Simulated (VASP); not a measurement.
# Mg (P6_3/mmc) in VASP: notebook

Runs on Mg. Level: PBEsol+D3(BJ). Tasks: single point.

All numbers are computed with VASP 6.6.1; they aren't measurements. Logs are shortened: lines on timing, memory, paths and dates and some standing lists are left out, and cuts for length are marked.

**1. The cell of the first run**

Symmetry: P6_3/mmc, No. 194, hexagonal system. The conventional cell has a = 2.664 Å, b = 2.664 Å, c = 4.304 Å, α = 90.00°, β = 90.00°, γ = 120.00°. Within 3.5 Å of Mg (site symmetry -6m2) lie 12 Mg at 2.65 to 2.66 Å.

**2. Single point, PBEsol+D3(BJ)**

Contents of INCAR:

```
ALGO = Normal
EDIFF = 1E-6
ENCUT = 600
GGA = PS
GGA_COMPAT = False
ISIF = 2
ISMEAR = 0
IVDW = 12
LASPH = True
LCHARG = True
LELF = True
LREAL = False
LVHAR = True
LWAVE = False
NBANDS = 9
NELM = 120
PREC = Accurate
SIGMA = 0.1
```

Contents of KPOINTS:

```
k-points
0
Gamma
  18 18 10
```

Contents of POSCAR:

```
Mg
1.0
    2.6636073094      0.0000000000      0.0000000000
   -1.3318036547      2.3067515956      0.0000000000
    0.0000000000      0.0000000000      4.3040649504
Mg
2
Direct
    0.3333333333      0.6666666667      0.2500000000
    0.6666666667      0.3333333333      0.7500000000
```

Potentials or basis: VASP PAW PBE potentials, release 64 (Mg).

Command:

```
$ cat potpaw_PBE.64/Mg/POTCAR > POTCAR
$ mpirun -np 1 vasp_std > vasp.out
```

OUTCAR:

```text
EDIFF = 1E-6
   ENCUT = 600
   GGA = PS
   ISIF = 2
   ISMEAR = 0
   IVDW = 12
   LASPH = True
   LREAL = False
   NELM = 120
   PREC = Accurate
 IVDW          = 12

 ion  position               nearest neighbor table
   1  0.333  0.667  0.250-   2 2.65   2 2.65   2 2.65   2 2.65   2 2.65   2 2.65
   2  0.667  0.333  0.750-   1 2.65   1 2.65   1 2.65   1 2.65   1 2.65   1 2.65

  LATTYP: Found a hexagonal cell.
 ALAT       =     2.6636073094
 C/A-ratio  =     1.6158781872

  Lattice vectors:

 A1 = (   2.6636073094,   0.0000000000,   0.0000000000)
 A2 = (  -1.3318036547,   2.3067515956,   0.0000000000)
 A3 = (   0.0000000000,   0.0000000000,   4.3040649504)

Analysis of symmetry for initial positions (statically):
=====================================================================
 Subroutine PRICEL returns:
 Original cell was already a primitive cell.

 Routine SETGRP: Setting up the symmetry group for a
 hexagonal supercell.

 Subroutine GETGRP returns: Found 24 space group operations
 (whereof 12 operations were pure point group operations)
 out of a pool of 24 trial point group operations.

The static configuration has the point symmetry D_3d.
 The point group associated with its full space group is D_6h.

Analysis of symmetry for dynamics (positions and initial velocities):
=====================================================================
 Subroutine PRICEL returns:
 Original cell was already a primitive cell.

 Routine SETGRP: Setting up the symmetry group for a
 hexagonal supercell.

 Subroutine GETGRP returns: Found 24 space group operations
 (whereof 12 operations were pure point group operations)
 out of a pool of 24 trial point group operations.

The dynamic configuration has the point symmetry D_3d.
 The point group associated with its full space group is D_6h.

 Subroutine INISYM returns: Found 24 space group operations
 (whereof 12 operations are pure point group operations),
 and found     1 'primitive' translations

----------------------------------------------------------------------------------------

                                     Primitive cell

  volume of cell :      26.4454

  direct lattice vectors                    reciprocal lattice vectors
     2.663607309  0.000000000  0.000000000     0.375430716  0.216755025  0.000000000
[... 90 lines left out ...]
   IBRION =     -1    ionic relax: 0-MD 1-quasi-New 2-CG
   NFREE  =      0    steps in history (QN), initial steepest desc. (CG)
   ISIF   =      2    stress and relaxation
   ISYM   =      2    0-nonsym 1-usesym 2-fastsym
   POTIM  = 0.5000    time-step for ionic-motion
   TEBEG  =    0.0;   TEEND  =   0.0 temperature during run
   PSTRESS=    0.0 pullay stress
   NELECT =       4.0000    total number of electrons
   NUPDOWN=      -1.0000    fix difference up-down
   EMIN   =  10.00;   EMAX   =-10.00  energy-range for DOS
   EFERMI =   0.00;   METHOD = LEGACY
   ISMEAR =     0;   SIGMA  =   0.10  broadening in eV -4-tet -1-fermi 0-gaus
   EFERMI_NEDOS =   21; number of points for ismear=-14 and -15
   IALGO  =     38    algorithm
   IMIX   =      4    mixing-type and parameters
     AMIX     =   0.40;   BMIX     =  1.00
     AMIX_MAG =   1.60;   BMIX_MAG =  1.00
  volume/ion in A,a.u.               =      13.22        89.23
  Fermi-wavevector in a.u.,A,eV,Ry     =   0.872258  1.648328 10.351771  0.760834
  Thomas-Fermi vector in A             =   1.991482
   LORBIT       =      0    0 simple, 1 ext, 2 COOP (PROOUT), +10 PAW based schemes
   GGA     = PS    functional components
   LHFCALC =     F    Hartree Fock is set to
   AEXX    =    0.0000 exact exchange contribution
   IVDW    =    12    specifies the selected vdW correction
   LEPSILON=     F    determine dielectric tensor
   LRPA    =     F    only Hartree local field effects (RPA)
 non-spin polarized calculation
 Gauss-broadening in eV      SIGMA  =   0.10
  energy-cutoff  :      600.00
  volume of cell :       26.45
 maximum number of plane-waves:       899
 NGX is ok and might be reduce to    24

 number of electron       4.0000000 magnetization

 Free energy of the ion-electron system (eV)
  ---------------------------------------------------
  ext. energy  EPLUGINS =         0.00000000
  ---------------------------------------------------
  free energy    TOTEN  =        -1.32600567 eV

  energy without entropy =       -1.32347887  energy(sigma->0) =       -1.32474227

 E-fermi :   6.2403     XC(G=0): -10.4695

 val. band max:        6.2108641633   @ k =   0.4444   0.1111   0.4000
 cond. band min:       6.2422981429   @ k =   0.2222   0.0000   0.0000
 fundamental gap:      0.0314339797
 Fermi energy:         6.2403224852

 k-point     1 :       0.0000    0.0000    0.0000
  band No.  band energies     occupation
      1      -3.4158      2.00000
      2       3.6763      2.00000
      3       5.0323      2.00000
      4      20.6053      0.00000
      5      20.6053      0.00000
      6      21.6742      0.00000
      7      22.0203      0.00000
      8      22.0203      0.00000
      9      25.4592      0.00000
[... 265 lines left out ...]
 k-point    24 :       0.3889    0.1111    0.0000
  band No.  band energies     occupation
      1       2.1771      2.00000
      2       4.9760      2.00000
      3       8.5669      0.00000
      4       9.9003      0.00000
      5      11.3427      0.00000
      6      11.9492      0.00000
      7      16.1879      0.00000
      8      18.1217      0.00000
      9      21.9755      0.00000

 [... further k-points ...]

------------------------ aborting loop because EDIFF is reached ----------------------------------------

 Edisp (eV)   -0.92174

 E8    (eV) :    -0.6125

  FORCE on cell =-STRESS in cart. coord.  units (eV):
  Direction    XX          YY          ZZ          XY          YZ          ZX
  --------------------------------------------------------------------------------------
  -------------------------------------------------------------------------------------
  Total       8.45499     8.45499     8.45925     0.00000    -0.00000     0.00000
  in kB     512.24024   512.24024   512.49858     0.00000    -0.00000     0.00000
  external pressure =      512.33 kB  Pullay stress =        0.00 kB

 VOLUME and BASIS-vectors are now :
 -----------------------------------------------------------------------------
  energy-cutoff  :      600.00
  volume of cell :       26.45
      direct lattice vectors                 reciprocal lattice vectors
     2.663607309  0.000000000  0.000000000     0.375430716  0.216755025  0.000000000
    -1.331803655  2.306751596  0.000000000     0.000000000  0.433510050  0.000000000
     0.000000000  0.000000000  4.304064950     0.000000000  0.000000000  0.232338501

 POSITION                                       TOTAL-FORCE (eV/Angst)
 -----------------------------------------------------------------------------------
     -0.00000      1.53783      1.07602         0.000000     -0.000000      0.000000
      1.33180      0.76892      3.22805        -0.000000      0.000000      0.000000
 -----------------------------------------------------------------------------------
    total drift:                                0.000000     -0.000000      0.000000

  FREE ENERGIE OF THE ION-ELECTRON SYSTEM (eV)
  ---------------------------------------------------
  free  energy   TOTEN  =        -2.2477488803 eV

  energy  without entropy=       -2.2452220764  energy(sigma->0) =       -2.24648548
```

OSZICAR:

```text
N       E                     dE             d eps       ncg     rms          rms(c)
DAV:   1     0.286500083212E+01    0.28650E+01   -0.15732E+03  3996   0.376E+02
DAV:   2    -0.134587097370E+01   -0.42109E+01   -0.40825E+01  5567   0.381E+01
DAV:   3    -0.139966628528E+01   -0.53795E-01   -0.53539E-01  5004   0.354E+00
DAV:   4    -0.139985323933E+01   -0.18695E-03   -0.18695E-03  5070   0.198E-01
DAV:   5    -0.139985402292E+01   -0.78359E-06   -0.78404E-06  4833   0.126E-02    0.104E+00
DAV:   6    -0.135472663086E+01    0.45127E-01   -0.57757E-04  4781   0.196E-01    0.658E-01
DAV:   7    -0.132628076556E+01    0.28446E-01   -0.15566E-03  4496   0.329E-01    0.258E-02
DAV:   8    -0.132602101293E+01    0.25975E-03   -0.45326E-05  4541   0.474E-02    0.687E-03
DAV:   9    -0.132600533724E+01    0.15676E-04   -0.55118E-06  4589   0.155E-02    0.952E-04
DAV:  10    -0.132600567147E+01   -0.33423E-06   -0.14784E-07  2373   0.240E-03
   1 F= -.22477489E+01 E0= -.22464855E+01  d E =-.252680E-02
```

It took 31 s on 1 thread of Intel Xeon (Emerald Rapids), shared host; peak memory 0.21 GiB.

What came out:

- Free energy: -2.2477 eV
- Pressure: 51.2 GPa
- Band gap on the k mesh: zero (bands 2 and 3 overlap by 2.14 eV)
- Dispersion energy per atom: -0.461 eV

Caveat: the cell stands under pressure; the PAW data sets were made with another functional, which shifts forces and pressure a little.

**3. Single point, PBEsol+D3(BJ)**

Contents of INCAR:

```
SYSTEM = Mg
  PREC = Accurate
  ENCUT = 600
  EDIFF = 1E-6
  ISMEAR = 0
  SIGMA = 0.1
  LREAL = .FALSE.
  LASPH = .TRUE.
  NELM = 120
  ALGO = Normal
  ISIF = 2
  LWAVE = .FALSE.
  LCHARG = .FALSE.
  GGA = PS
  IVDW = 12
  NBANDS = 9
  GGA_COMPAT = .FALSE.
```

Contents of KPOINTS:

```
Automatic mesh
0
G
  15 15 8
  0 0 0
```

Contents of POSCAR:

```
Mg
1.0
    2.6677997284      0.0000000000      0.0000000000
   -1.3338998642      2.3103823370      0.0000000000
    0.0000000000      0.0000000000      4.2899215685
Mg
2
Direct
    0.3333333333      0.6666666667      0.2500000000
    0.6666666667      0.3333333333      0.7500000000
```

Potentials or basis: VASP PAW PBE potentials, release 64 (Mg).

Command:

```
$ cat potpaw_PBE.64/Mg/POTCAR > POTCAR
$ mpirun -np 1 vasp_std > vasp.out
```

OUTCAR:

```text
SYSTEM = Mg
   PREC = Accurate
   ENCUT = 600
   EDIFF = 1E-6
   ISMEAR = 0
   LREAL = .FALSE.
   LASPH = .TRUE.
   NELM = 120
   ISIF = 2
   GGA = PS
   IVDW = 12
 IVDW          = 12

 ion  position               nearest neighbor table
   1  0.333  0.667  0.250-   2 2.64   2 2.64   2 2.64   2 2.64   2 2.64   2 2.64
   2  0.667  0.333  0.750-   1 2.64   1 2.64   1 2.64   1 2.64   1 2.64   1 2.64

  LATTYP: Found a hexagonal cell.
 ALAT       =     2.6677997284
 C/A-ratio  =     1.6080373361

  Lattice vectors:
[... 480 lines left out ...]

 Edisp (eV)   -0.92188

 E8    (eV) :    -0.6126

  FORCE on cell =-STRESS in cart. coord.  units (eV):
  Direction    XX          YY          ZZ          XY          YZ          ZX
  --------------------------------------------------------------------------------------
  -------------------------------------------------------------------------------------
  Total       8.45487     8.45487     8.46465    -0.00000    -0.00000     0.00000
  in kB     512.30795   512.30795   512.90079    -0.00000    -0.00000     0.00000
  external pressure =      512.51 kB  Pullay stress =        0.00 kB

 VOLUME and BASIS-vectors are now :
 -----------------------------------------------------------------------------
  energy-cutoff  :      600.00
  volume of cell :       26.44
      direct lattice vectors                 reciprocal lattice vectors
     2.667799728  0.000000000  0.000000000     0.374840731  0.216414397  0.000000000
    -1.333899864  2.310382337  0.000000000     0.000000000  0.432828794  0.000000000
     0.000000000  0.000000000  4.289921568     0.000000000  0.000000000  0.233104495

 POSITION                                       TOTAL-FORCE (eV/Angst)
 -----------------------------------------------------------------------------------
     -0.00000      1.54025      1.07248         0.000000      0.000000      0.000000
      1.33390      0.77013      3.21744        -0.000000      0.000000      0.000000
 -----------------------------------------------------------------------------------
    total drift:                                0.000000     -0.000000      0.000000

  FREE ENERGIE OF THE ION-ELECTRON SYSTEM (eV)
  ---------------------------------------------------
  free  energy   TOTEN  =        -2.2496169947 eV

  energy  without entropy=       -2.2472849118  energy(sigma->0) =       -2.24845095
```

stdout:

```text
POSCAR found type information on POSCAR Mg
 POSCAR found :  1 types and       2 ions
 scaLAPACK will be used
 -----------------------------------------------------------------------------
|                                                                             |
|                                                                             |
|     You enforced a specific xc type in the INCAR file but a different       |
|     I HOPE YOU KNOW WHAT YOU ARE DOING!                                     |
|                                                                             |
 -----------------------------------------------------------------------------

 LDA part: xc-table for (Slater+PW92), standard interpolation
 POSCAR, INCAR and KPOINTS ok, starting setup
 FFT: planning ... GRIDC
 FFT: planning ... GRID_SOFT
 FFT: planning ... GRID
 WAVECAR not read
 entering main loop
```

Run time: 28 s. Hardware: 1 thread of Intel Xeon 8481C, shared host; peak memory 0.19 GiB.

What came out:

```
Free energy                : -2.2496 eV
Pressure                   : 51.3 GPa
Band gap on the k mesh     : zero (bands 2 and 3 overlap by 2.18 eV)
Dispersion energy per atom : -0.461 eV
```

Levels at points of the mesh, in eV from the Fermi level:
| k point | band 1 | band 2 | band 3 | band 4 | band 5 | band 6 | band 7 |
| --- | --- | --- | --- | --- | --- | --- | --- |
| (0.00, 0.00, 0.00) | -9.65 | -2.52 | -1.15 | 14.30 | 14.30 | 15.47 | 15.71 |
| (0.00, 0.00, 0.50) | -7.62 | -7.62 | 7.04 | 7.04 | 15.12 | 15.12 | 15.12 |

Caveat: the cell stands under pressure; the PAW data sets were made with another functional, which shifts forces and pressure a little.

**4. Single point, PBEsol+D3(BJ)**

This run uses another cell than the first one, of 11.88 Å³/atom.

Contents of INCAR:

```
PREC = Accurate ; ENCUT = 600
EDIFF = 1E-6 ; ISMEAR = 0
SIGMA = 0.1 ; LREAL = False
LASPH = True ; NELM = 120
ALGO = Normal ; ISIF = 2
LWAVE = False ; LCHARG = False
GGA = PS ; IVDW = 12
NBANDS = 9 ; GGA_COMPAT = False
```

Contents of KPOINTS:

```
Automatic mesh
0
Gamma
  18 18 10
```

Contents of POSCAR:

```
Mg
1.0
    2.5687518854      0.0000000000      0.0000000000
   -1.2843759427      2.2246043888      0.0000000000
    0.0000000000      0.0000000000      4.1562567617
Mg
2
Direct
    0.3333333333      0.6666666667      0.2500000000
    0.6666666667      0.3333333333      0.7500000000
```

Command:

```
$ cat potpaw_PBE.64/Mg/POTCAR > POTCAR
$ mpirun -np 1 vasp_std > vasp.out
```

It took 29 s on 1 thread of Intel Xeon 8481C, shared host; peak memory 0.21 GiB.

It converged, with:

| Quantity | Value |
| --- | --- |
| Free energy | -1.1831 eV |
| Pressure | 77.1 GPa |
| Band gap on the k mesh | zero (bands 2 and 3 overlap by 2.21 eV) |
| Dispersion energy per atom | -0.514 eV |

Levels at points of the mesh, in eV from the Fermi level:
| k point | band 1 | band 2 | band 3 | band 4 | band 5 |
| --- | --- | --- | --- | --- | --- |
| (0.00, 0.00, 0.00) | -10.25 | -2.73 | -1.23 | 15.14 | 15.14 |
| (0.50, 0.00, 0.00) | -3.40 | -2.75 | 3.05 | 4.00 | 4.97 |
| (0.00, 0.00, 0.50) | -8.09 | -8.09 | 7.31 | 7.31 | 15.97 |
| (0.50, 0.00, 0.50) | -1.81 | -1.81 | -0.35 | -0.35 | 10.32 |

Caveat: the cell stands under pressure; the PAW data sets were made with another functional, which shifts forces and pressure a little.

**5. The runs side by side**

```csv
cell,k mesh,gap on the mesh (eV),pressure (GPa)
"a = 2.664, b = 2.664, c = 4.304 Å, angles 90.0, 90.0, 120.0°, 2 atoms",18 × 18 × 10,none,51.2
"a = 2.668, b = 2.668, c = 4.290 Å, angles 90.0, 90.0, 120.0°, 2 atoms",15 × 15 × 8,none,51.3
"a = 2.569, b = 2.569, c = 4.156 Å, angles 90.0, 90.0, 120.0°, 2 atoms",18 × 18 × 10,none,77.1
```

Alike in all rows: task single point; level PBEsol+D3(BJ); potentials or basis VASP PAW PBE potentials, release 64 (Mg); no spin polarisation; cutoff (eV) 600; smearing gaussian 0.1 eV.

Caveats: the cell stands under pressure; the PAW data sets were made with another functional, which shifts forces and pressure a little.

Total energies depend on the potentials used, so only differences within one code and one set of settings carry meaning.

The gap in the log of VASP goes by the Fermi energy; the results here count the filled bands.